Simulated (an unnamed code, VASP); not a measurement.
Two plane-wave programs on Hg

```xyz
2
Lattice="-2.9256 2.9256 1.5656 2.9256 -2.9256 1.5656 2.9256 2.9256 -1.5656" Properties=species:S:1:pos:R:3 pbc="T T T"
Hg    0.0000    2.9256    0.7828
Hg    0.0000    0.0000    0.0000
```

Alike in both runs: functional r2SCAN; k mesh 16 × 16 × 16; occupations gaussian, width 0.1 eV; no spin polarisation.

The unnamed code relaxed the structure, and its values are those at the end. VASP's run is a single point on that final structure, the one shown.

|  | VASP | unnamed code |
| --- | --- | --- |
| version | VASP 6.6.1 | unnamed code |
| potentials or method | VASP PAW PBE potentials, release 64 (Hg) | scalar-relativistic, plane waves, PAW |
| plane-wave cutoff (eV) | 520 | 500 |
| valence electrons in the cell | 24 | 40 |

VASP gave:

* gap on the k mesh at the Fermi level (eV): none
* pressure (GPa): 0.3

Task: What did the unnamed code give for the same quantities?

Result: gap on the k mesh at the Fermi level (eV): none; pressure (GPa): 0.0.

VASP's potentials were made for PBE, not for r2SCAN. A gap of «none» marks a metal or a gap that the smearing closes. With one functional, cell and mesh, what is left measures potentials, basis and numerics. VASP's potentials hold 24 valence electrons a cell and the unnamed code's 40, so a difference there can come from the potentials and not from the codes.

Spin-orbit coupling is off throughout.
